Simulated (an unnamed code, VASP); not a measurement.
## Two plane-wave programs on BN

Contents of INCAR:

```
PREC = Accurate ; ENCUT = 520
EDIFF = 1E-7 ; ISMEAR = 0
SIGMA = 0.05 ; LREAL = False
LASPH = True ; NELM = 80
ALGO = Normal ; ISIF = 2
LWAVE = False ; LCHARG = True
GGA = PE ; LELF = True
LVHAR = True ; NBANDS = 36
```

The input KPOINTS:

```
regular mesh
0
Gamma
  10 10 2
```

The input POSCAR:

```
BN
1.0
    1.8123485118     -1.8123485118      0.0000000000
    1.8123485118      0.0000000000     -1.8123485118
    7.1627915070      7.1627915070      7.1627915070
B N
6 6
Direct
    1.0000000000      0.0000000000      0.4005854646
    0.3333333333      0.3333333333      0.2319036958
    0.6666666667      0.6666666667      0.5692672335
    1.0000000000      1.0000000000      0.9066307712
    0.3333333333      0.3333333333      0.7379490023
    0.6666666667      0.6666666667      0.0632219270
    0.6666666667      0.6666666667      0.4427559069
    0.0000000000      0.0000000000      0.2740741380
    0.3333333333      0.3333333333      0.6114376757
    0.6666666667      0.6666666667      0.9488012134
    0.0000000000      0.0000000000      0.7801194445
    0.3333333333      0.3333333333      0.1053923692
```

Input for the unnamed code:

```yaml
crystal:
  lattice:
    - [1.8123485118, -1.8123485118, 0.0]
    - [1.8123485118, 0.0, -1.8123485118]
    - [7.162791507, 7.162791507, 7.162791507]
  atoms:
    - { symbol: B, position: [1.0, 0.0, 0.4005854646] }
    - { symbol: B, position: [0.3333333333, 0.3333333333, 0.2319036958] }
    - { symbol: B, position: [0.6666666667, 0.6666666667, 0.5692672335] }
    - { symbol: B, position: [1.0, 1.0, 0.9066307712] }
    - { symbol: B, position: [0.3333333333, 0.3333333333, 0.7379490023] }
    - { symbol: B, position: [0.6666666667, 0.6666666667, 0.063221927] }
    - { symbol: "N", position: [0.6666666667, 0.6666666667, 0.4427559069] }
    - { symbol: "N", position: [0.0, 0.0, 0.274074138] }
    - { symbol: "N", position: [0.3333333333, 0.3333333333, 0.6114376757] }
    - { symbol: "N", position: [0.6666666667, 0.6666666667, 0.9488012134] }
    - { symbol: "N", position: [0.0, 0.0, 0.7801194445] }
    - { symbol: "N", position: [0.3333333333, 0.3333333333, 0.1053923692] }
basis:
  ecutwfc: 420
kpoints:
  mp_grid: { grid: [10, 10, 2] }
hamiltonian:
  xc: pbe
scf:
  occupations: { method: gaussian, width: 0.05 }
output:
  forces: true
  stress: true
  eigenvalues: true
```

Alike in both runs: task single point; functional PBE; k mesh 10 × 10 × 2; occupations gaussian, width 0.05 eV; no spin polarisation.

|  | VASP | unnamed code |
| --- | --- | --- |
| version | VASP 6.6.1 | unnamed code |
| potentials or method | VASP PAW PBE potentials, release 64 (B, N) | scalar-relativistic, plane waves, PAW |
| plane-wave cutoff (eV) | 520 | 420 |
| valence electrons in the cell | 48 | 48 |

```csv
,VASP,unnamed code,unnamed code less VASP
gap on the k mesh at the Fermi level (eV),4.30,4.31,+0.011
least direct gap on the mesh (eV),6.20,6.22,+0.012
pressure (GPa),6.2,6.0,-0.26
"traceless stress, the component that is largest in VASP (GPa)",4.99,4.97,-0.029
rms of the force components (eV/Å),0.931,0.927,-0.0035
```

Atom by atom the forces differ by 0.004 eV/Å (rms over components).

Time and hardware:

|  | unnamed code | VASP |
| --- | --- | --- |
| wall time | 1.9 s | not given |
| run on | 2 threads | 1 core |
| processor | Intel Xeon Platinum 8488C (Sapphire Rapids) | Intel Xeon Platinum 8559C (Emerald Rapids) |
| launch command | `dft run input.yaml --threads 2 --pin off --max-ram 5120MiB --backend cpu --events-out ev --progress --plain --runs-dir out` | `mpirun -np 1 vasp_std > vasp.out` |

Each run was timed once on a host shared with other jobs, which can slow it. A run may also have computed things that aren't shown. The unnamed code was a development build. These times show the scale of the cost.
